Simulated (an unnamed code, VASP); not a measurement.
**One calculation of MgS, two programs**

File INCAR:

```
SYSTEM = MgS
PREC = Accurate
ENCUT = 600
EDIFF = 1E-6
ISMEAR = 0
SIGMA = 0.02
LREAL = .False.
LASPH = .True.
NELM = 120
ALGO = Normal
ISIF = 2
LWAVE = .False.
LCHARG = .False.
GGA = CA
NBANDS = 11
GGA_COMPAT = .False.
```

KPOINTS

```
Automatic mesh
0
Gamma
  8 8 8
  0 0 0
```

Contents of POSCAR:

```
MgS
1.0
    0.0000000000      2.7969475113      2.7969475113
    2.7969475113      0.0000000000      2.7969475113
    2.7969475113      2.7969475113      0.0000000000
Mg S
1 1
Direct
    0.0000000000      0.0000000000      0.0000000000
    0.2500000000      0.2500000000      0.2500000000
```

Input for the unnamed code:

```yaml
crystal:
  lattice:
    - [0.0, 2.7969475113, 2.7969475113]
    - [2.7969475113, 0.0, 2.7969475113]
    - [2.7969475113, 2.7969475113, 0.0]
  atoms:
    - { symbol: Mg, position: [0.0, 0.0, 0.0] }
    - { symbol: S, position: [0.25, 0.25, 0.25] }
basis:
  ecutwfc: 420
kpoints:
  mp_grid: { grid: [8, 8, 8] }
  band_path:
    path:
      - [[0.0, 0.0, 0.0], [-0.5, -0.5, 0.0], [-0.375, -0.375, 0.25]]
      - [[-0.375, 0.0, 0.375], [0.0, 0.0, 0.0], [0.0, 0.0, 0.5], [-0.5, -0.25, 0.25], [-0.5, -0.5, 0.0]]
    npoints: 10
hamiltonian:
  xc: lda
  pseudopotentials: { kind: paw, paw: { folder: soft_1 } }
scf:
  occupations: { method: gaussian, width: 0.02 }
  n_extra_bands: 7
output:
  forces: true
  stress: true
  eigenvalues: true
  write_density: true
  write_potential: true
  elf: true
  volumetric_format: npy
```

Alike in both runs: task single point; functional LDA; k mesh 8 × 8 × 8; occupations gaussian, width 0.02 eV; no spin polarisation.

|  | VASP | unnamed code |
| --- | --- | --- |
| version | VASP 6.6.1 | unnamed code |
| potentials or method | VASP PAW LDA potentials, release 64 (Mg, S), cutoff 600 eV | scalar-relativistic, plane waves, PAW |
| valence electrons in the cell | 8 | 16 |

|  | VASP | unnamed code | unnamed code less VASP |
| --- | --- | --- | --- |
| gap on the k mesh at the Fermi level (eV) | 3.38 | 3.36 | -0.012 |
| least direct gap on the mesh (eV) | 3.38 | 3.36 | -0.012 |
| pressure (GPa) | -0.3 | 0.0 | +0.32 |

LDA's correlation is that of Perdew and Zunger in VASP and of Perdew and Wang (1992) in the unnamed code. VASP's potentials hold 8 valence electrons a cell and the unnamed code's 16, so a difference there can come from the potentials and not from the codes.

Run times:

|  | unnamed code | VASP |
| --- | --- | --- |
| wall time | 0.9 s | not given |
| run on | 4 threads | 1 core |
| processor | AMD EPYC 7R43 (Zen 3) | Intel Xeon 8259CL |
| launch command | `dft run input.yaml --threads 4 --pin off --max-ram 10240MiB --backend cpu --events-out ev --progress --plain --runs-dir out` | `mpirun -np 1 vasp_std > vasp.out` |

Each time is that of a single run on a host shared with other jobs, which can slow it. A run may also have computed things that aren't shown. The unnamed code was a development build. These times show the scale of the cost.
